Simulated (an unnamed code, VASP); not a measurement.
# Two plane-wave programs on La

Contents of INCAR:

```
SYSTEM = La
PREC = Accurate
ENCUT = 520
EDIFF = 1E-6
ISMEAR = 1
SIGMA = 0.6
LREAL = .False.
LASPH = .True.
NELM = 60
ALGO = Normal
ISIF = 2
LWAVE = .False.
LCHARG = .False.
NBANDS = 30
```

The input KPOINTS:

```
Automatic mesh
0
Gamma
  10 10 3
  0 0 0
```

POSCAR

```
La
1.0
    3.5996230182      0.0000000000      0.0000000000
   -1.7998115091      3.1173649778      0.0000000000
    0.0000000000      0.0000000000     11.5524372057
La
4
Direct
    0.0000000000      1.0000000000      0.0000000000
    1.0000000000      1.0000000000      0.5000000000
    0.3333333333      0.6666666667      0.7500000000
    0.6666666667      0.3333333333      0.2500000000
```

Input for the unnamed code:

```yaml
crystal:
  lattice:
    - [3.5996230182, 0.0, 0.0]
    - [-1.7998115091, 3.1173649778, 0.0]
    - [0.0, 0.0, 11.5524372057]
  atoms:
    - { symbol: La, position: [0.0, 1.0, 0.0] }
    - { symbol: La, position: [1.0, 1.0, 0.5] }
    - { symbol: La, position: [0.3333333333, 0.6666666667, 0.75] }
    - { symbol: La, position: [0.6666666667, 0.3333333333, 0.25] }
hamiltonian:
  xc: lda
  pseudopotentials:
    kind: paw
    paw:
      La: "pseudopotentials/La.paw"
basis:
  ecutwfc: 420
  fft_grid_basis: typed
kpoints:
  mp_grid: { grid: [10, 10, 3], shift: [0, 0, 0] }
magnetization:
  spin_polarized: false
scf:
  occupations: { method: cold, width: 0.6 }
  lower_state_search: "off"
output:
  stress: true
  write_density: true
  write_potential: true
  elf: true
  volumetric_format: npy
```

Alike in both runs: task single point; functional LDA; k mesh 10 × 10 × 3; no spin polarisation.

|  | VASP | unnamed code |
| --- | --- | --- |
| version | VASP 6.6.1 | unnamed code |
| potentials or method | VASP PAW LDA potentials, release 64 (La) | plane waves (420 eV) with PAW, scalar-relativistic |
| plane-wave cutoff (eV) | 520 | 420 |
| occupations | methfessel-paxton of order 1, width 0.6 eV | cold, width 0.6 eV |
| valence electrons in the cell | 44 | 44 |

|  | VASP | unnamed code | unnamed code less VASP |
| --- | --- | --- | --- |
| pressure (GPa) | -0.2 | -0.1 | +0.12 |
| traceless stress, the component that is largest in VASP (GPa) | 0.03 | 0.22 | +0.189 |

The unnamed code warns that its potentials were made for another functional, while VASP's fit it. LDA's correlation is that of Perdew and Zunger in VASP and of Perdew and Wang (1992) in the unnamed code.

Neither program's run includes spin-orbit coupling.

Cost of the runs:

- unnamed code: 5.4 s of wall time on 2 threads of an Arm Neoverse V1, started by `dft run input.yaml --threads 2 --pin off --max-ram 5120MiB --backend cpu --events-out ev --progress --plain --runs-dir out`.

Each time is that of a single run on a host shared with other jobs, which can slow it. A time includes anything else that the run computed. The unnamed code was a development build. These times show the scale of the cost.
